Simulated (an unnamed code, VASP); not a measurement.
Two plane-wave programs on Zn2SnO

File INCAR:

```
  PREC = Accurate
  ENCUT = 600
  EDIFF = 1E-7
  ISMEAR = 0
  SIGMA = 0.1
  LREAL = F
  LASPH = T
  NELM = 120
  ALGO = Normal
  ISIF = 3
  LWAVE = F
  LCHARG = F
  GGA = PE
  IBRION = 2
  NSW = 90
  EDIFFG = -0.04
  GGA_COMPAT = F
  NELMIN = 4
```

KPOINTS

```
regular mesh
0
Gamma
  6 6 4
```

The input POSCAR:

```
Zn2SnO
1.0
    4.1526634200      0.0000000000      0.0000000000
   -2.0763317100      3.5963120200      0.0000000000
    0.0000000000      0.0000000000      4.9339922300
Zn Sn O
2 1 1
Direct
    0.0000000000      0.0000000000      0.0000000000
    0.3333333300      0.6666666700      0.5000000000
    0.3333333300      0.6666666700      0.0000000000
    0.6666666700      0.3333333300      0.5000000000
```

Input for the unnamed code:

```yaml
crystal:
  lattice:
    - [4.15266342, 0.0, 0.0]
    - [-2.07633171, 3.59631202, 0.0]
    - [0.0, 0.0, 4.93399223]
  atoms:
    - { symbol: Zn, position: [0.0, 0.0, 0.0] }
    - { symbol: Zn, position: [0.33333333, 0.66666667, 0.5] }
    - { symbol: Sn, position: [0.33333333, 0.66666667, 0.0] }
    - { symbol: O, position: [0.66666667, 0.33333333, 0.5] }
basis:
  ecutwfc: 420
kpoints:
  mp_grid: { grid: [6, 6, 4] }
hamiltonian:
  xc: pbe
scf:
  occupations: { method: gaussian, width: 0.1 }
  lower_state_search: "off"
output:
  forces: true
  stress: true
  eigenvalues: true
relax:
  adjacent_minimum: "off"
  f_tol: 0.04
  max_steps: 70
  cell: { stress_tol: 0.4 }
```

Alike in both runs: task relaxation of cell and atoms; functional PBE; k mesh 6 × 6 × 4; occupations gaussian, width 0.1 eV; no spin polarisation.

|  | VASP | unnamed code |
| --- | --- | --- |
| version | VASP 6.6.1 | unnamed code |
| potentials or method | VASP PAW PBE potentials, release 64 (Zn, Sn_d, O) | scalar-relativistic, plane waves, PAW |
| plane-wave cutoff (eV) | 600 | 420 |
| valence electrons in the cell | 44 | 44 |

|  | VASP | unnamed code | unnamed code less VASP |
| --- | --- | --- | --- |
| gap on the k mesh at the Fermi level, each at its own relaxed structure (eV) | none | none | - |
| relaxed volume (Å³/atom) | 21.32 | 21.25 | -0.066 |
| relaxed length of the cell vector where the two differ most in proportion (Å) | 5.487 | 5.478 | -0.0086 |

A gap of «none» marks a metal or a gap that the smearing closes.

Noted on VASP's run: the volume moved by over 15 %.

How long it took:

|  | unnamed code | VASP |
| --- | --- | --- |
| wall time | 109 s | not given |
| run on | 1 thread | 1 core |
| processor | Intel Xeon at 2.5 GHz (Skylake/Cascade Lake) | AMD EPYC 9R45 (Zen 5) |
| launch command | `dft run input.yaml --threads 1 --pin off --max-ram 2560MiB --backend cpu --events-out ev --progress --plain --runs-dir out` | `mpirun -np 1 vasp_std > vasp.out` |

Each time is that of a single run on a host shared with other jobs, which can slow it. The unnamed code's time covers its whole relaxation, of 8 steps. The unnamed code was a development build.
